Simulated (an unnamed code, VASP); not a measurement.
# Two plane-wave programs on TiB2

```
CELL_PARAMETERS angstrom
2.99380 0.00000 0.00000
-1.49690 2.59271 0.00000
0.00000 0.00000 3.15917
ATOMIC_POSITIONS crystal
Ti 0.00000 0.00000 0.00000
B 0.33333 0.66667 0.50000
B 0.66667 0.33333 0.50000
```

Alike in both runs: functional LDA; k mesh 15 × 15 × 12; occupations gaussian, width 0.1 eV; no spin polarisation.

The unnamed code relaxed the structure, and its values are those at the end. VASP's run is a single point on that final structure, the one shown.

```csv
,VASP,unnamed code
version,VASP 6.6.1,unnamed code
potentials or method,"VASP PAW LDA potentials, release 64 (Ti_sv, B), cutoff 520 eV","scalar-relativistic, plane waves, PAW"
valence electrons in the cell,18,18
```

```tsv
	VASP	unnamed code	unnamed code less VASP
gap on the k mesh at the Fermi level (eV)	none	none	-
pressure (GPa)	0.6	0.0	-0.62
```

LDA's correlation is that of Perdew and Zunger in VASP and of Perdew and Wang (1992) in the unnamed code. A gap of «none» marks a metal or a gap that the smearing closes.

Cost of the runs:

|  | unnamed code | VASP |
| --- | --- | --- |
| wall time | 3.7 s | not given |
| run on | 4 threads | 1 core |
| processor | Intel Xeon 6975P-C (Granite Rapids) | Intel Xeon Platinum 8259CL (Skylake/Cascade Lake) |
| launch command | `dft run input.yaml --threads 4 --pin off --max-ram 10240MiB --backend cpu --events-out ev --progress --plain --runs-dir out` | `mpirun -np 1 vasp_std > vasp.out` |

Each run was timed once on a shared host, so it is rough. The unnamed code's time covers its whole relaxation, of 4 steps. The unnamed code was a development build.
